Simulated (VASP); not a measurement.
Set up this calculation in VASP 6.6.1, as the native input.

```
Task                   : relaxation of cell and atoms
Functional             : PBE
Potentials or basis    : VASP PAW PBE potentials, release 64 (Ni, H)
Cutoff                 : 600 eV
k mesh                 : 5 × 5 × 5
Occupations            : gaussian, width 0.15 eV
Spin                   : collinear spin, ferromagnetic start
Starting moments       : [2.0, 0.0, 0.0, 0.0] μB
Dipole correction      : no
Further INCAR settings : ALGO = Normal; EDIFF = 1e-07; IBRION = 2; EDIFFG = -0.08; NSW = 36; ISIF = 3
```

The structure of NiH3 lies in POSCAR:

```
NiH3
1.0
    3.0859155700      0.0000000000      0.0000000000
    0.0000000000      3.0859155700      0.0000000000
    0.0000000000      0.0000000000      3.0859155700
Ni H
1 3
Direct
    0.0000000000      0.0000000000      0.0000000000
    0.0000000000      0.5000000000      0.5000000000
    0.5000000000      0.5000000000      0.0000000000
    0.5000000000      0.0000000000      0.5000000000
```

The cell was generated, and may not be a known phase.

One way to write it, as run:

INCAR

```
SYSTEM = NiH3
ALGO = Normal ; EDIFF = 1E-7
EDIFFG = -0.08 ; ENCUT = 600
GGA = PE ; GGA_COMPAT = .FALSE.
IBRION = 2 ; ISIF = 3
ISMEAR = 0 ; ISPIN = 2
LASPH = .TRUE. ; LCHARG = .FALSE.
LMAXMIX = 4 ; LORBIT = 11
LREAL = .FALSE. ; LWAVE = .FALSE.
MAGMOM = 2 0 0 0 ; NELM = 200
NELMIN = 4 ; NSW = 36
PREC = Accurate ; SIGMA = 0.15
```

KPOINTS

```
k-points
0
G
  5 5 5
  0 0 0
```

Potentials or basis: VASP PAW PBE potentials, release 64 (Ni, H).

The run is started by

```bash
$ cat potpaw_PBE.64/Ni/POTCAR potpaw_PBE.64/H/POTCAR > POTCAR
$ mpirun -np 1 vasp_std > vasp.out
```

Results of the run:

| Item | Value |
| --- | --- |
| Relaxed volume | 4.76 Å³/atom |
| Relaxed cell | a = 2.670 Å, b = 2.670 Å, c = 2.670 Å, α = 90.00°, β = 90.00°, γ = 90.00° |
| Space group after relaxing (to 0.1 Å) | Pm-3m (No. 221) |
| Energy gained by relaxing | 367.4 meV/atom |
| Ionic steps | 5 |
| Pressure after relaxing | -0.2 GPa |
| Net moment | 0.40 μB per cell |
| Site moments | Ni +0.35; H +0.01 μB |
| Valence electrons inside the program's atomic spheres | Ni 9.43; H 0.48 |

Caveat: the k points lie up to 0.47 Å⁻¹ apart in the final cell; the volume moved by over 15 % at a fixed basis, so the end points are rough.

It took 2.3 min on 1 thread of Intel Xeon 8259CL, on a shared host, peak memory 0.18 GiB.
